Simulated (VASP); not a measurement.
A run of VASP 6.6.1 is set up as follows.

Contents of INCAR:

```
SYSTEM = HF
PREC     = Accurate       ! precision mode
ENCUT    = 600            ! plane-wave cutoff, eV
EDIFF    = 1E-6           ! SCF threshold, eV
ISMEAR   = -1             ! smearing method
SIGMA    = 0.03           ! smearing width, eV
LREAL    = .False.        ! projectors in reciprocal space
LASPH    = .True.         ! aspherical terms in the spheres
NELM     = 120            ! most SCF steps
ALGO     = Normal         ! electronic algorithm
ISIF     = 2              ! what is computed and relaxed
LWAVE    = .False.        ! write WAVECAR
LCHARG   = .False.        ! write CHGCAR
GGA      = PS             ! functional
NBANDS   = 11             ! bands
GGA_COMPAT= .False.
```

KPOINTS

```
Automatic mesh
0
Gamma
  8 8 8
  0 0 0
```

File POSCAR:

```
HF
1.0
    2.2780462558      0.0000000000      0.0000000000
    0.0000000000      2.2780462558      0.0000000000
    0.0000000000      0.0000000000      2.2780462558
H F
1 1
Direct
    0.0000000000      0.0000000000      0.0000000000
    0.5000000000      0.5000000000      0.5000000000
```

Potentials or basis: VASP PAW PBE potentials, release 64 (H, F).

Launch:

```bash
$ cat potpaw_PBE.64/H/POTCAR potpaw_PBE.64/F/POTCAR > POTCAR
$ mpirun -np 1 vasp_std > vasp.out
```

Question: What does it give for the pressure?

Answer: -0.6 GPa.

Question: Estimate the band gap on the k mesh.

Answer: Zero (bands 4 and 5 overlap by 0.70 eV).

Caveat: the nearest neighbours stand farther apart than a usual bond; the PAW data sets were made with another functional, which shifts forces and pressure a little.

The PBEsol single point behind this (2 atoms in its input) took 4.8 s (wall time) on one MPI rank of Intel Xeon 8481C. The host was shared with other jobs.
